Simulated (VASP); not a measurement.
Here is a VASP 6.6.1 calculation.

Contents of INCAR:

```
SYSTEM = HfSiO4
  ALGO = Normal
  EDIFF = 1E-6
  EDIFFG = -0.005
  ENCUT = 600
  GGA = PE
  IBRION = 2
  ISIF = 3
  ISMEAR = 0
  LASPH = .True.
  LCHARG = .False.
  LREAL = .False.
  LWAVE = .False.
  NELM = 80
  NSW = 80
  PREC = Accurate
  SIGMA = 0.01
```

File KPOINTS:

```
k-points
0
Gamma
  6 6 6
  0 0 0
```

The input POSCAR:

```
HfSiO4
1.0
   -3.2767017000      3.2767017000      2.9822470000
    3.2767017000     -3.2767017000      2.9822470000
    3.2767017000      3.2767017000     -2.9822470000
Hf Si O
2 2 8
Direct
    0.0000000000      0.0000000000      0.0000000000
    0.7500000000      0.2500000000      0.5000000000
    0.2500000000      0.7500000000      0.5000000000
    0.5000000000      0.5000000000      0.0000000000
    0.1340875500      0.3192007700      0.8148867800
    0.0692007700      0.7543139900      0.6851132200
    0.0692007700      0.3840875500      0.3148867800
    0.5043139900      0.3192007700      0.1851132200
    0.6807992300      0.4956860100      0.8148867800
    0.6159124500      0.9307992300      0.6851132200
    0.2456860100      0.9307992300      0.3148867800
    0.6807992300      0.8659124500      0.1851132200
```

Potentials or basis: VASP PAW PBE potentials, release 64 (Hf_pv, Si, O).

The run is started by

```bash
$ cat potpaw_PBE.64/Hf_pv/POTCAR potpaw_PBE.64/Si/POTCAR potpaw_PBE.64/O/POTCAR > POTCAR
$ mpirun -np 1 vasp_std > vasp.out
```

(1) What does it give for the relaxed cell?

(2) Estimate the space group after relaxing (to 0.1 Å).

(3) Predict the band gap on the k mesh.

## Answers

(1) a = 5.560 Å, b = 5.560 Å, c = 5.560 Å, α = 106.95°, β = 106.95°, γ = 114.65°.

(2) I4_1/amd (No. 141).

(3) 5.34 eV (least direct gap 5.68 eV).

Caveat: spin-orbit coupling is left out, which moves the levels of the heavy elements.

Cost: the PBE cell relaxation behind this (12 atoms in its input) took 25 min (wall time) on one MPI rank of Intel Xeon Platinum 8488C (Sapphire Rapids). The host was shared with other jobs, which can slow a run.
